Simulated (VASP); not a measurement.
# AlP in VASP: further runs

The runs below take AlP through single point, with PBE+D3(BJ).

Program: VASP 6.6.1. These are calculated values, not measurements. Logs are shortened: lines on timing, memory, paths and dates and some standing lists are left out, and cuts for length are marked.

### 1 The cell of the first run

The cell holds a slab with vacuum, 4 atoms: a = 3.926 Å, b = 3.926 Å, c = 17.518 Å, α = 90.00°, β = 90.00°, γ = 120.00°.

### 2 Single point, PBE+D3(BJ)

The input, INCAR:

```
SYSTEM = AlP
ALGO = Normal
DIPOL = 0.5 0.5 0.374
EDIFF = 1E-6
ENCUT = 400
GGA = PE
GGA_COMPAT = .False.
IDIPOL = 3
ISIF = 2
ISMEAR = -4
IVDW = 12
LASPH = .True.
LCHARG = .True.
LDIPOL = .True.
LELF = .True.
LREAL = .False.
LVACPOTAV = .True.
LVHAR = .True.
LWAVE = .False.
NBANDS = 16
NELM = 120
NELMDL = -8
PREC = Accurate
SIGMA = 0.05
```

The input, KPOINTS:

```
k-points
0
Gamma
  9 9 1
  0 0 0
```

The input, POSCAR:

```
AlP
1.0
    3.9263063743      0.0000000000      0.0000000000
   -1.9631531871      3.4002810632      0.0000000000
    0.0000000000      0.0000000000     17.5175104706
Al P
2 2
Direct
    0.3333333333      0.6666666667      0.2573856167
    1.0000000000      1.0000000000      0.4919369385
    0.6666666667      0.3333333333      0.2568858176
    1.3333333333      0.6666666667      0.4914371394
```

Potentials or basis: VASP PAW PBE potentials, release 64 (Al, P).

Started as:

```
$ cat potpaw_PBE.64/Al/POTCAR potpaw_PBE.64/P/POTCAR > POTCAR
$ mpirun -np 1 vasp_std > vasp.out
```

OUTCAR:

```text
SYSTEM = AlP
   EDIFF = 1E-6
   ENCUT = 400
   GGA = PE
   ISIF = 2
   ISMEAR = -4
   IVDW = 12
   LASPH = .True.
   LREAL = .False.
   NELM = 120
   NELMDL = -8
   PREC = Accurate
 IVDW          = 12

 ion  position               nearest neighbor table
   1  0.333  0.667  0.257-   3 2.27   3 2.27   3 2.27
   2  0.000  0.000  0.492-   4 2.27   4 2.27   4 2.27
   3  0.667  0.333  0.257-   1 2.27   1 2.27   1 2.27
   4  0.333  0.667  0.491-   2 2.27   2 2.27   2 2.27

  LATTYP: Found a hexagonal cell.
 ALAT       =     3.9263063743
 C/A-ratio  =     4.4615750277

  Lattice vectors:

 A1 = (   3.9263063743,   0.0000000000,   0.0000000000)
 A2 = (  -1.9631531871,   3.4002810632,   0.0000000000)
 A3 = (   0.0000000000,   0.0000000000,  17.5175104706)

Analysis of symmetry for initial positions (statically):
=====================================================================
 Subroutine PRICEL returns:
 Original cell was already a primitive cell.

 Routine SETGRP: Setting up the symmetry group for a
 hexagonal supercell.

 Subroutine GETGRP returns: Found  6 space group operations
 (whereof  6 operations were pure point group operations)
 out of a pool of 24 trial point group operations.

The static configuration has the point symmetry C_3v.

Analysis of symmetry for dynamics (positions and initial velocities):
=====================================================================
 Subroutine PRICEL returns:
 Original cell was already a primitive cell.

 Routine SETGRP: Setting up the symmetry group for a
 hexagonal supercell.

 Subroutine GETGRP returns: Found  6 space group operations
 (whereof  6 operations were pure point group operations)
 out of a pool of 24 trial point group operations.

The dynamic configuration has the point symmetry C_3v.

 Subroutine INISYM returns: Found  6 space group operations
 (whereof  6 operations are pure point group operations),
 and found     1 'primitive' translations

----------------------------------------------------------------------------------------

                                     Primitive cell

  volume of cell :     233.8683

  direct lattice vectors                    reciprocal lattice vectors
     3.926306374  0.000000000  0.000000000     0.254692300  0.147046668  0.000000000
    -1.963153187  3.400281063  0.000000000     0.000000000  0.294093336  0.000000000
     0.000000000  0.000000000 17.517510471     0.000000000  0.000000000  0.057085737

  length of vectors
     3.926306374  3.926306374 17.517510471     0.294093336  0.294093336  0.057085737
[... 81 lines left out ...]
   ISYM   =      2    0-nonsym 1-usesym 2-fastsym
   POTIM  = 0.5000    time-step for ionic-motion
   TEBEG  =    0.0;   TEEND  =   0.0 temperature during run
   PSTRESS=    0.0 pullay stress
   NELECT =      16.0000    total number of electrons
   NUPDOWN=      -1.0000    fix difference up-down
   EMIN   =  10.00;   EMAX   =-10.00  energy-range for DOS
   EFERMI =   0.00;   METHOD = LEGACY
   ISMEAR =    -4;   SIGMA  =   0.05  broadening in eV -4-tet -1-fermi 0-gaus
   EFERMI_NEDOS =   21; number of points for ismear=-14 and -15
   IALGO  =     38    algorithm
   IMIX   =      4    mixing-type and parameters
     AMIX     =   0.40;   BMIX     =  1.00
     AMIX_MAG =   1.60;   BMIX_MAG =  1.00
  volume/ion in A,a.u.               =      58.47       394.56
  Fermi-wavevector in a.u.,A,eV,Ry     =   0.669562  1.265289  6.099679  0.448314
  Thomas-Fermi vector in A             =   1.744815
   LORBIT       =      0    0 simple, 1 ext, 2 COOP (PROOUT), +10 PAW based schemes
   GGA     = PE    functional components
   LHFCALC =     F    Hartree Fock is set to
   AEXX    =    0.0000 exact exchange contribution
   IVDW    =    12    specifies the selected vdW correction
   LEPSILON=     F    determine dielectric tensor
   LRPA    =     F    only Hartree local field effects (RPA)
 non-spin polarized calculation
 Fermi weights with tetrahedron method witout Bloechl corrections
  energy-cutoff  :      400.00
  volume of cell :      233.87
 maximum number of plane-waves:      4281
 NGX is ok and might be reduce to    28
   NGX = 13   NGY = 13   NGZ = 57

 number of electron      15.9999998 magnetization

 dipolmoment           0.000000      0.000000     -0.022220 electrons x Angstroem

 Free energy of the ion-electron system (eV)
  ---------------------------------------------------
  ext. energy  EPLUGINS =         0.00000000
  ---------------------------------------------------
  free energy    TOTEN  =       -18.71092834 eV

  energy without entropy =      -18.71092834  energy(sigma->0) =      -18.71092834

 E-fermi :  -1.7618     XC(G=0):  -4.1932

 val. band max:       -1.7716301119   @ k =   0.3333   0.3333   0.0000
 cond. band min:       0.3318546469   @ k =   0.4444  -0.0000   0.0000
 fundamental gap:      2.1034847588
 Fermi energy:        -1.7617559301

 k-point     1 :       0.0000    0.0000    0.0000
  band No.  band energies     occupation
      1     -12.6325      2.00000
      2     -12.3386      2.00000
      3      -4.3024      2.00000
      4      -3.2583      2.00000
      5      -2.9407      2.00000
      6      -2.9407      2.00000
[... 205 lines left out ...]
      3      -7.0633      2.00000
      4      -6.8016      2.00000
      5      -5.5011      2.00000
      6      -5.2458      2.00000
[... 8 lines left out ...]
     15       4.3683      0.00000
     16       4.7868      0.00000

------------------------ aborting loop because EDIFF is reached ----------------------------------------

 Edisp (eV)   -0.67378

 E8    (eV) :    -0.2862

  FORCE on cell =-STRESS in cart. coord.  units (eV):
  Direction    XX          YY          ZZ          XY          YZ          ZX
  --------------------------------------------------------------------------------------
  -------------------------------------------------------------------------------------
  Total      -0.07712    -0.07712    -0.75662    -0.00000     0.00000     0.00000
  in kB      -0.52836    -0.52836    -5.18339    -0.00000     0.00000     0.00000
  external pressure =       -2.08 kB  Pullay stress =        0.00 kB

 VOLUME and BASIS-vectors are now :
 -----------------------------------------------------------------------------
  energy-cutoff  :      400.00
  volume of cell :      233.87
      direct lattice vectors                 reciprocal lattice vectors
     3.926306374  0.000000000  0.000000000     0.254692300  0.147046668  0.000000000
    -1.963153187  3.400281063  0.000000000     0.000000000  0.294093336  0.000000000
     0.000000000  0.000000000 17.517510471     0.000000000  0.000000000  0.057085737

 POSITION                                       TOTAL-FORCE (eV/Angst)
 -----------------------------------------------------------------------------------
     -0.00000      2.26685      4.50876         0.000000     -0.000000      0.162098
      0.00000      0.00000      8.61751        -0.000000     -0.000000     -0.113641
      1.96315      1.13343      4.50000         0.000000     -0.000000      0.017235
     -0.00000      2.26685      8.60876        -0.000000      0.000000     -0.065692
 -----------------------------------------------------------------------------------
    total drift:                               -0.000000      0.000000     -0.000277

  FREE ENERGIE OF THE ION-ELECTRON SYSTEM (eV)
  ---------------------------------------------------
  free  energy   TOTEN  =       -19.3847038101 eV

  energy  without entropy=      -19.3847038101  energy(sigma->0) =      -19.38470381

 vacuum level on the upper side and lower side of the slab         3.339         3.640
```

It took 66 s on 1 thread of Intel Xeon (Emerald Rapids), shared host; peak memory 0.3 GiB.

What came out:

| Quantity | Value |
| --- | --- |
| Free energy | -19.3847 eV |
| Largest force | 0.162 eV/Å |
| Band gap on the k mesh | 2.10 eV (least direct gap 2.35 eV) |
| Dispersion energy per atom | -0.168 eV |

Forces on the atoms (eV/Å):
```
Al   0.000  0.000  0.162
Al   0.000  0.000 -0.114
P    0.000  0.000  0.017
P    0.000  0.000 -0.066
```

### 3 Single point, PBE+D3(BJ) (layers slid over each other)

Edit INCAR of step 2 so:

```diff
@@ -9,3 +9,3 @@
 ISIF = 2
-ISMEAR = -4
+ISMEAR = 0
 IVDW = 12
```

KPOINTS is that of step 2.

POSCAR is that of step 2.

Potentials or basis: VASP PAW PBE potentials, release 64 (Al, P).

Started as:

```
$ cat potpaw_PBE.64/Al/POTCAR potpaw_PBE.64/P/POTCAR > POTCAR
$ mpirun -np 1 vasp_std > vasp.out
```

OUTCAR:

```text
SYSTEM = AlP
   EDIFF = 1E-6
   ENCUT = 400
   GGA = PE
   ISIF = 2
   ISMEAR = 0
   IVDW = 12
   LASPH = .True.
   LREAL = .False.
   NELM = 120
   NELMDL = -8
   PREC = Accurate
 IVDW          = 12

 ion  position               nearest neighbor table
   1  0.333  0.667  0.257-   3 2.27   3 2.27   3 2.27
   2  0.000  0.000  0.492-   4 2.27   4 2.27   4 2.27
   3  0.667  0.333  0.257-   1 2.27   1 2.27   1 2.27
   4  0.333  0.667  0.491-   2 2.27   2 2.27   2 2.27

  LATTYP: Found a hexagonal cell.
 ALAT       =     3.9263063743
 C/A-ratio  =     4.4615750277

  Lattice vectors:

 A1 = (   3.9263063743,   0.0000000000,   0.0000000000)
 A2 = (  -1.9631531871,   3.4002810632,   0.0000000000)
 A3 = (   0.0000000000,   0.0000000000,  17.5175104706)

Analysis of symmetry for initial positions (statically):
=====================================================================
 Subroutine PRICEL returns:
 Original cell was already a primitive cell.

 Routine SETGRP: Setting up the symmetry group for a
 hexagonal supercell.

 Subroutine GETGRP returns: Found  6 space group operations
 (whereof  6 operations were pure point group operations)
[... 162 lines left out ...]
 fundamental gap:      2.1034847588
 Fermi energy:        -1.5042289491

 k-point     1 :       0.0000    0.0000    0.0000
  band No.  band energies     occupation
      1     -12.6325      2.00000
      2     -12.3386      2.00000
      3      -4.3024      2.00000
      4      -3.2583      2.00000
      5      -2.9407      2.00000
      6      -2.9407      2.00000
[... 205 lines left out ...]
      3      -7.0633      2.00000
      4      -6.8016      2.00000
      5      -5.5011      2.00000
      6      -5.2458      2.00000
[... 8 lines left out ...]
     15       4.3683      0.00000
     16       4.7868      0.00000

------------------------ aborting loop because EDIFF is reached ----------------------------------------

 Edisp (eV)   -0.67378

 E8    (eV) :    -0.2862

  FORCE on cell =-STRESS in cart. coord.  units (eV):
  Direction    XX          YY          ZZ          XY          YZ          ZX
  --------------------------------------------------------------------------------------
  -------------------------------------------------------------------------------------
  Total      -0.07712    -0.07712    -0.75662    -0.00000     0.00000    -0.00000
  in kB      -0.52836    -0.52836    -5.18339    -0.00000     0.00000    -0.00000
  external pressure =       -2.08 kB  Pullay stress =        0.00 kB

 VOLUME and BASIS-vectors are now :
 -----------------------------------------------------------------------------
  energy-cutoff  :      400.00
  volume of cell :      233.87
      direct lattice vectors                 reciprocal lattice vectors
     3.926306374  0.000000000  0.000000000     0.254692300  0.147046668  0.000000000
    -1.963153187  3.400281063  0.000000000     0.000000000  0.294093336  0.000000000
     0.000000000  0.000000000 17.517510471     0.000000000  0.000000000  0.057085737

 POSITION                                       TOTAL-FORCE (eV/Angst)
 -----------------------------------------------------------------------------------
     -0.00000      2.26685      4.50876         0.000000     -0.000000      0.162098
      0.00000      0.00000      8.61751        -0.000000      0.000000     -0.113641
      1.96315      1.13343      4.50000         0.000000      0.000000      0.017235
     -0.00000      2.26685      8.60876         0.000000      0.000000     -0.065692
 -----------------------------------------------------------------------------------
    total drift:                               -0.000000      0.000000     -0.000277

  FREE ENERGIE OF THE ION-ELECTRON SYSTEM (eV)
  ---------------------------------------------------
  free  energy   TOTEN  =       -19.3847038101 eV

  energy  without entropy=      -19.3847038101  energy(sigma->0) =      -19.38470381

 vacuum level on the upper side and lower side of the slab         3.339         3.640
```

stdout:

```text
POSCAR found type information on POSCAR AlP
 POSCAR found :  2 types and       4 ions
 scaLAPACK will be used
 LDA part: xc-table for (Slater+PW92), standard interpolation
 POSCAR, INCAR and KPOINTS ok, starting setup
 FFT: planning ... GRIDC
 FFT: planning ... GRID_SOFT
 FFT: planning ... GRID
 WAVECAR not read
 entering main loop
 -----------------------------------------------------------------------------
|                                                                             |
|           W    W    AA    RRRRR   N    N  II  N    N   GGGG   !!!           |
|           W    W   A  A   R    R  NN   N  II  NN   N  G    G  !!!           |
|           W    W  A    A  R    R  N N  N  II  N N  N  G       !!!           |
|           W WW W  AAAAAA  RRRRR   N  N N  II  N  N N  G  GGG   !            |
|           WW  WW  A    A  R   R   N   NN  II  N   NN  G    G                |
|           W    W  A    A  R    R  N    N  II  N    N   GGGG   !!!           |
|                                                                             |
|     Did not find any points to average over, which means that no vacuum     |
|     field-free region was found. Please increase the size of  your cell     |
|     in the dimension of the dipole correction to obtain accurate            |
|     workfunction values.                                                    |
|                                                                             |
 -----------------------------------------------------------------------------
```

It took 62 s on 1 thread of Intel Xeon (Emerald Rapids), shared host; peak memory 0.29 GiB.

What came out:

```yaml
Free_energy: -19.3847 eV
Largest_force: 0.162 eV/Å
Band_gap_on_the_k_mesh: 2.10 eV (least direct gap 2.35 eV)
Dispersion_energy_per_atom: -0.168 eV
```

Forces on the atoms (eV/Å):
```
Al   0.000  0.000  0.162
Al   0.000  0.000 -0.114
P    0.000  0.000  0.017
P    0.000  0.000 -0.066
```

Caveat: the cell differs from its parent crystal (layers slid over each other).
